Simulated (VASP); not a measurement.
# HfB2 in VASP: single point with PBE+D4

Aim: the single point of HfB2 with PBE+D4.

All numbers are computed with VASP 6.6.1; they aren't measurements. Logs are shortened: lines on timing, memory, paths and dates and some standing lists are left out, and cuts for length are marked.

## (1) The cell of the first run

The cell holds a slab with vacuum, 9 atoms: a = 3.140 Å, b = 3.140 Å, c = 22.700 Å, α = 90.00°, β = 90.00°, γ = 120.00°.

## (2) Single point, PBE+D4

File INCAR:

```
SYSTEM = HfB2
  PREC = Accurate
  ENCUT = 420
  EDIFF = 1E-6
  ISMEAR = 1
  SIGMA = 0.05
  LREAL = .FALSE.
  LASPH = .TRUE.
  NELM = 120
  ALGO = Normal
  ISIF = 2
  LWAVE = .FALSE.
  LCHARG = .TRUE.
  LDIPOL = .TRUE.
  IDIPOL = 3
  DIPOL = 0.5 0.5 0.513
  GGA = PE
  IVDW = 13
  LELF = .TRUE.
  LVHAR = .TRUE.
  LVACPOTAV = .TRUE.
  NBANDS = 34
  GGA_COMPAT = .FALSE.
  NELMDL = -8
```

File KPOINTS:

```
Automatic mesh
0
G
  6 6 1
  0 0 0
```

File POSCAR:

```
HfB2
1.0
    3.1400000000      0.0000000000      0.0000000000
   -1.5700000000      2.7193200000      0.0000000000
    0.0000000000      0.0000000000     22.7000000000
Hf B
3 6
Direct
    0.0000000000      0.0000000000      0.3083700441
    0.0000000000      0.0000000000      0.4616740088
    0.0000000000      0.0000000000      0.6149779736
    0.3333333333      0.6666666667      0.3850220264
    0.6666666667      0.3333333333      0.3850220264
    0.3333333333      0.6666666667      0.5383259912
    0.6666666667      0.3333333333      0.5383259912
    0.3333333333      0.6666666667      0.6916299559
    0.6666666667      0.3333333333      0.6916299559
```

Potentials or basis: VASP PAW PBE potentials, release 64 (Hf_pv, B).

On the command line:

```
> cat potpaw_PBE.64/Hf_pv/POTCAR potpaw_PBE.64/B/POTCAR > POTCAR
> mpirun -np 1 vasp_std > vasp.out
```

OUTCAR:

```text
SYSTEM = HfB2
   PREC = Accurate
   ENCUT = 420
   EDIFF = 1E-6
   ISMEAR = 1
   LREAL = .FALSE.
   LASPH = .TRUE.
   NELM = 120
   ISIF = 2
   GGA = PE
   IVDW = 13
   NELMDL = -8

 ion  position               nearest neighbor table
   1  0.000  0.000  0.308-   4 2.51   5 2.51   5 2.51   4 2.51   5 2.51   4 2.51   2 3.48
   2  0.000  0.000  0.462-   6 2.51   7 2.51   4 2.51   5 2.51   7 2.51   6 2.51   4 2.51   5 2.51
                             6 2.51   7 2.51   5 2.51   4 2.51   1 3.48   3 3.48
   3  0.000  0.000  0.615-   8 2.51   9 2.51   9 2.51   8 2.51   7 2.51   6 2.51   6 2.51   7 2.51
                             8 2.51   9 2.51   7 2.51   6 2.51   2 3.48
   4  0.333  0.667  0.385-   5 1.81   5 1.81   5 1.81   1 2.51   1 2.51   2 2.51   2 2.51   1 2.51
                             2 2.51
   5  0.667  0.333  0.385-   4 1.81   4 1.81   4 1.81   1 2.51   1 2.51   2 2.51   2 2.51   1 2.51
                             2 2.51
   6  0.333  0.667  0.538-   7 1.81   7 1.81   7 1.81   2 2.51   3 2.51   2 2.51   3 2.51   2 2.51
                             3 2.51
   7  0.667  0.333  0.538-   6 1.81   6 1.81   6 1.81   2 2.51   3 2.51   2 2.51   3 2.51   2 2.51
                             3 2.51
   8  0.333  0.667  0.692-   9 1.81   9 1.81   9 1.81   3 2.51   3 2.51   3 2.51
   9  0.667  0.333  0.692-   8 1.81   8 1.81   8 1.81   3 2.51   3 2.51   3 2.51

  LATTYP: Found a hexagonal cell.
 ALAT       =     3.1400000000
 C/A-ratio  =     7.2292993631

  Lattice vectors:

 A1 = (   3.1400000000,   0.0000000000,   0.0000000000)
 A2 = (  -1.5700000000,   2.7193200000,   0.0000000000)
 A3 = (   0.0000000000,   0.0000000000,  22.7000000000)

Analysis of symmetry for initial positions (statically):
=====================================================================
 Subroutine PRICEL returns:
 Original cell was already a primitive cell.

 Routine SETGRP: Setting up the symmetry group for a
 hexagonal supercell.

 Subroutine GETGRP returns: Found 12 space group operations
 (whereof 12 operations were pure point group operations)
 out of a pool of 24 trial point group operations.

The static configuration has the point symmetry C_6v.

Analysis of symmetry for dynamics (positions and initial velocities):
=====================================================================
 Subroutine PRICEL returns:
 Original cell was already a primitive cell.

 Routine SETGRP: Setting up the symmetry group for a
 hexagonal supercell.

 Subroutine GETGRP returns: Found 12 space group operations
 (whereof 12 operations were pure point group operations)
 out of a pool of 24 trial point group operations.

The dynamic configuration has the point symmetry C_6v.

 Subroutine INISYM returns: Found 12 space group operations
 (whereof 12 operations are pure point group operations),
 and found     1 'primitive' translations

----------------------------------------------------------------------------------------

                                     Primitive cell

  volume of cell :     193.8277

  direct lattice vectors                    reciprocal lattice vectors
     3.140000000  0.000000000  0.000000000     0.318471338  0.183869497  0.000000000
    -1.570000000  2.719320000  0.000000000     0.000000000  0.367738994  0.000000000
     0.000000000  0.000000000 22.700000000     0.000000000  0.000000000  0.044052863

  length of vectors
     3.140000000  3.140000201 22.700000000     0.367739017  0.367738994  0.044052863

  position of ions in fractional coordinates (direct lattice)
     0.000000000  0.000000000  0.308370044
     0.000000000  0.000000000  0.461674009
     0.000000000  0.000000000  0.614977974
     0.333333333  0.666666667  0.385022026
     0.666666667  0.333333333  0.385022026
     0.333333333  0.666666667  0.538325991
     0.666666667  0.333333333  0.538325991
     0.333333333  0.666666667  0.691629956
     0.666666667  0.333333333  0.691629956

  ion indices of the primitive-cell ions
   primitive index   ion index
                 1           1
                 2           2
                 3           3
                 4           4
                 5           5
                 6           6
                 7           7
                 8           8
                 9           9

----------------------------------------------------------------------------------------

 KPOINTS: Automatic mesh

Automatic generation of k-mesh.
 Grid dimensions read from file:
 generate k-points for:    6    6    1

 Generating k-lattice:

  Cartesian coordinates                     Fractional coordinates (reciprocal lattice)
     0.053078556  0.030644916  0.000000000     0.166666667  0.000000000  0.000000000
     0.000000000  0.061289832  0.000000000     0.000000000  0.166666667  0.000000000
     0.000000000  0.000000000  0.044052863     0.000000000  0.000000000  1.000000000

  Length of vectors
     0.061289836  0.061289832  0.044052863

  Shift w.r.t. Gamma in fractional coordinates (k-lattice)
     0.000000000  0.000000000  0.000000000

 Subroutine IBZKPT returns following result:
 ===========================================

 Found      7 irreducible k-points:

 Following reciprocal coordinates:
            Coordinates               Weight
  0.000000  0.000000  0.000000      1.000000
  0.166667 -0.000000  0.000000      6.000000
  0.333333  0.000000  0.000000      6.000000
  0.500000  0.000000  0.000000      3.000000
  0.166667  0.166667  0.000000      6.000000
  0.333333  0.166667  0.000000     12.000000
  0.333333  0.333333  0.000000      2.000000
   k-points           NKPTS =      7   k-points in BZ     NKDIM =      7   number of bands    NBANDS=     34
   number of dos      NEDOS =    301   number of ions     NIONS =      9
   total plane-waves  NPLWV =  92160
   dimension x,y,z NGX =    24 NGY =   24 NGZ =  160
   dimension x,y,z NGXF=    48 NGYF=   48 NGZF=  320
   ions per type =               3   6
   NGX,Y,Z   is equivalent  to a cutoff of  12.71, 12.71, 11.72 a.u.
   NGXF,Y,Z  is equivalent  to a cutoff of  25.41, 25.41, 23.44 a.u.
 SYSTEM =  HfB2
   PREC   = accura    normal or accurate (medium, high low for compatibility)
   ISTART =      0    job   : 0-new  1-cont  2-samecut
   ICHARG =      2    charge: 1-file 2-atom 10-const
   ISPIN  =      1    spin polarized calculation?
   LNONCOLLINEAR =      F non collinear calculations
   LSORBIT =      F    spin-orbit coupling
   LASPH  =      T    aspherical Exc in radial PAW
   ENCUT  =  420.0 eV  30.87 Ry    5.56 a.u.   5.25  5.25 37.93*2*pi/ulx,y,z
   NELM   =    120;   NELMIN=  2; NELMDL= -8     # of ELM steps
   EDIFF  = 0.1E-05   stopping-criterion for ELM
   LREAL  =      F    real-space projection
   EDIFFG = 0.1E-04   stopping-criterion for IOM
   NSW    =      0    number of steps for IOM
   IBRION =     -1    ionic relax: 0-MD 1-quasi-New 2-CG
   NFREE  =      0    steps in history (QN), initial steepest desc. (CG)
   ISIF   =      2    stress and relaxation
   ISYM   =      2    0-nonsym 1-usesym 2-fastsym
   POTIM  = 0.5000    time-step for ionic-motion
   TEBEG  =    0.0;   TEEND  =   0.0 temperature during run
   PSTRESS=    0.0 pullay stress
   NELECT =      48.0000    total number of electrons
   NUPDOWN=      -1.0000    fix difference up-down
   EMIN   =  10.00;   EMAX   =-10.00  energy-range for DOS
   EFERMI =   0.00;   METHOD = LEGACY
   ISMEAR =     1;   SIGMA  =   0.05  broadening in eV -4-tet -1-fermi 0-gaus
   EFERMI_NEDOS =   21; number of points for ismear=-14 and -15
   IALGO  =     38    algorithm
   IMIX   =      4    mixing-type and parameters
     AMIX     =   0.40;   BMIX     =  1.00
     AMIX_MAG =   1.60;   BMIX_MAG =  1.00
  volume/ion in A,a.u.               =      21.54       145.33
  Fermi-wavevector in a.u.,A,eV,Ry     =   1.028056  1.942744 14.379977  1.056898
  Thomas-Fermi vector in A             =   2.162032
   LORBIT       =      0    0 simple, 1 ext, 2 COOP (PROOUT), +10 PAW based schemes
   GGA     = PE    functional components
   LHFCALC =     F    Hartree Fock is set to
   AEXX    =    0.0000 exact exchange contribution
   IVDW    =    13    specifies the selected vdW correction
   LEPSILON=     F    determine dielectric tensor
   LRPA    =     F    only Hartree local field effects (RPA)
 non-spin polarized calculation
 Methfessel and Paxton  Order N= 1 SIGMA  =   0.05
  energy-cutoff  :      420.00
  volume of cell :      193.83
 maximum number of plane-waves:      3816
 NGX is ok and might be reduce to    24

 dipolmoment           0.000000      0.000000     -1.282847 electrons x Angstroem

 number of electron      47.9999996 magnetization

 dipolmoment           0.000000      0.000000      0.083749 electrons x Angstroem

 Free energy of the ion-electron system (eV)
  ---------------------------------------------------
  ext. energy  EPLUGINS =         0.00000000
  ---------------------------------------------------
  free energy    TOTEN  =       -74.92732904 eV

  energy without entropy =      -74.92741406  energy(sigma->0) =      -74.92735738

 E-fermi :   0.5765     XC(G=0):  -6.7623

 val. band max:        0.4306365663   @ k =   0.5000   0.0000   0.0000
 cond. band min:       0.6053452223   @ k =   0.3333   0.1667   0.0000
 fundamental gap:      0.1747086560
 Fermi energy:         0.5764616945

 k-point     1 :       0.0000    0.0000    0.0000
  band No.  band energies     occupation
      1     -30.5350      2.00000
      2     -29.9391      2.00000
      3     -29.8034      2.00000
      4     -29.8034      2.00000
      5     -29.6720      2.00000
      6     -29.2933      2.00000
[... 26 lines left out ...]
     33       3.8151      0.00000
     34       4.4315      0.00000
[... 191 lines left out ...]
      4     -29.8173      2.00000
      5     -29.8173      2.00000
      6     -29.7619      2.00000
[... 26 lines left out ...]
     33       5.8624      0.00000
     34       6.3423      0.00000

------------------------ aborting loop because EDIFF is reached ----------------------------------------

  DFT-D4 for vdW energy calculation

  Edisp (eV):   -2.17565

  FORCE on cell =-STRESS in cart. coord.  units (eV):
  Direction    XX          YY          ZZ          XY          YZ          ZX
  --------------------------------------------------------------------------------------
  -------------------------------------------------------------------------------------
  Total      -3.95298    -3.95298    -4.54973     0.00000    -0.00000     0.00000
  in kB     -32.67531   -32.67531   -37.60802     0.00000    -0.00000     0.00000
  external pressure =      -34.32 kB  Pullay stress =        0.00 kB

 VOLUME and BASIS-vectors are now :
 -----------------------------------------------------------------------------
  energy-cutoff  :      420.00
  volume of cell :      193.83
      direct lattice vectors                 reciprocal lattice vectors
     3.140000000  0.000000000  0.000000000     0.318471338  0.183869497  0.000000000
    -1.570000000  2.719320000  0.000000000     0.000000000  0.367738994  0.000000000
     0.000000000  0.000000000 22.700000000     0.000000000  0.000000000  0.044052863

 POSITION                                       TOTAL-FORCE (eV/Angst)
 -----------------------------------------------------------------------------------
      0.00000      0.00000      7.00000         0.000000     -0.000000      0.862221
      0.00000      0.00000     10.48000         0.000000     -0.000000     -0.037810
      0.00000      0.00000     13.96000         0.000000     -0.000000      0.972801
     -0.00000      1.81288      8.74000         0.000000      0.000000     -0.306230
      1.57000      0.90644      8.74000        -0.000000     -0.000000     -0.306230
     -0.00000      1.81288     12.22000        -0.000000      0.000000     -0.034156
      1.57000      0.90644     12.22000         0.000000     -0.000000     -0.034156
     -0.00000      1.81288     15.70000         0.000000     -0.000000     -0.558219
      1.57000      0.90644     15.70000        -0.000000     -0.000000     -0.558219
 -----------------------------------------------------------------------------------
    total drift:                                0.000000      0.000000     -0.001413

  FREE ENERGIE OF THE ION-ELECTRON SYSTEM (eV)
  ---------------------------------------------------
  free  energy   TOTEN  =       -77.1029763433 eV

  energy  without entropy=      -77.1030613607  energy(sigma->0) =      -77.10300468

 vacuum level on the upper side and lower side of the slab         6.737         4.959
```

It took 3.8 min on 1 thread of Intel Xeon 8481C, shared host; peak memory 0.29 GiB.

Results:

| Property | Result |
| --- | --- |
| Free energy | -77.1030 eV |
| Largest force | 0.973 eV/Å |
| Band gap on the k mesh | zero (bands 24 and 25 overlap by 0.93 eV) |
| Dispersion energy per atom | -0.242 eV |

Forces on the atoms (eV/Å):
```
Hf   0.000  0.000  0.862
Hf   0.000  0.000 -0.038
Hf   0.000  0.000  0.973
B    0.000  0.000 -0.306
B    0.000  0.000 -0.306
B    0.000  0.000 -0.034
B    0.000  0.000 -0.034
B    0.000  0.000 -0.558
B    0.000  0.000 -0.558
```

Levels at points of the mesh, in eV from the Fermi level:
| k point | band 21 | band 22 | band 23 | band 24 | band 25 | band 26 | band 27 | band 28 |
| --- | --- | --- | --- | --- | --- | --- | --- | --- |
| (0.00, 0.00, 0.00) | -0.55 | 0.04 | 0.04 | 0.42 | 1.00 | 1.00 | 1.69 | 1.69 |
| (0.50, 0.00, 0.00) | -2.59 | -2.36 | -1.80 | -0.15 | 0.51 | 1.70 | 2.83 | 3.07 |

Caveat: the k points lie up to 0.39 Å⁻¹ apart, too coarse for converged energies and pressures of a metal; spin-orbit coupling is left out, which moves the levels of the heavy elements.

The gap in the log of VASP goes by the Fermi energy; the results here count the filled bands.